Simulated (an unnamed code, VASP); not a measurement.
## CdH2O2: VASP beside the unnamed code

Contents of INCAR:

```
SYSTEM = CdH2O2
PREC = Accurate
ENCUT = 700
EDIFF = 1E-6
ISMEAR = 1
SIGMA = 0.2
LREAL = .FALSE.
LASPH = .TRUE.
NELM = 120
ALGO = Normal
ISIF = 2
LWAVE = .FALSE.
LCHARG = .FALSE.
GGA = PS
NBANDS = 25
GGA_COMPAT = .FALSE.
```

KPOINTS

```
Automatic mesh
0
G
  6 6 4
  0 0 0
```

The input POSCAR:

```
CdH2O2
1.0
    3.5019706991      0.0000000000      0.0000000000
   -1.7509853495      3.0327955887      0.0000000000
    0.0000000000      0.0000000000      4.5691751517
Cd H O
1 2 2
Direct
    0.0000000000      0.0000000000      0.0000000000
    0.6666666667      0.3333333333      0.5468707629
    0.3333333333      0.6666666667      0.4531292371
    0.6666666667      0.3333333333      0.7582065004
    0.3333333333      0.6666666667      0.2417934996
```

Input for the unnamed code:

```yaml
crystal:
  lattice:
    - [3.5019706991, 0.0, 0.0]
    - [-1.7509853495, 3.0327955887, 0.0]
    - [0.0, 0.0, 4.5691751517]
  atoms:
    - { symbol: Cd, position: [0.0, 0.0, 0.0] }
    - { symbol: H, position: [0.6666666667, 0.3333333333, 0.5468707629] }
    - { symbol: H, position: [0.3333333333, 0.6666666667, 0.4531292371] }
    - { symbol: O, position: [0.6666666667, 0.3333333333, 0.7582065004] }
    - { symbol: O, position: [0.3333333333, 0.6666666667, 0.2417934996] }
kpoints:
  mp_grid: { grid: [6, 6, 4] }
hamiltonian:
  xc: pbesol
scf:
  occupations: { method: methfessel_paxton, width: 0.2 }
  n_extra_bands: 5
output:
  forces: true
  stress: true
  eigenvalues: true
```

Alike in both runs: task single point; functional PBEsol; k mesh 6 × 6 × 4; occupations methfessel-paxton of order 1, width 0.2 eV; no spin polarisation.

|  | VASP | unnamed code |
| --- | --- | --- |
| version | VASP 6.6.1 | unnamed code |
| potentials or method | VASP PAW PBE potentials, release 64 (Cd_sv_GW, H, O) | plane waves |
| plane-wave cutoff (eV) | 700 | 420 |
| valence electrons in the cell | 34 | 34 |

|  | VASP | unnamed code | unnamed code less VASP |
| --- | --- | --- | --- |
| pressure (GPa) | 1.2 | 1.2 | -0.01 |
| traceless stress, the component that is largest in VASP (GPa) | 2.99 | 2.39 | -0.599 |
| rms of the force components (eV/Å) | 0.384 | 0.316 | -0.0679 |

VASP's potentials were made for PBE, not for PBEsol. Atom by atom the forces differ by 0.068 eV/Å (rms over components).

Run times:

- unnamed code: 1.1 s of wall time on 4 threads of an Intel Xeon at 2.5 GHz (Skylake/Cascade Lake), started by `dft run input.yaml --threads 4 --pin off --max-ram 4608MiB --backend cpu --events-out ev --progress --plain --runs-dir out`.

Each time is that of a single run on a shared host, so it is rough. A run may also have computed things that aren't shown. The unnamed code was a development build.
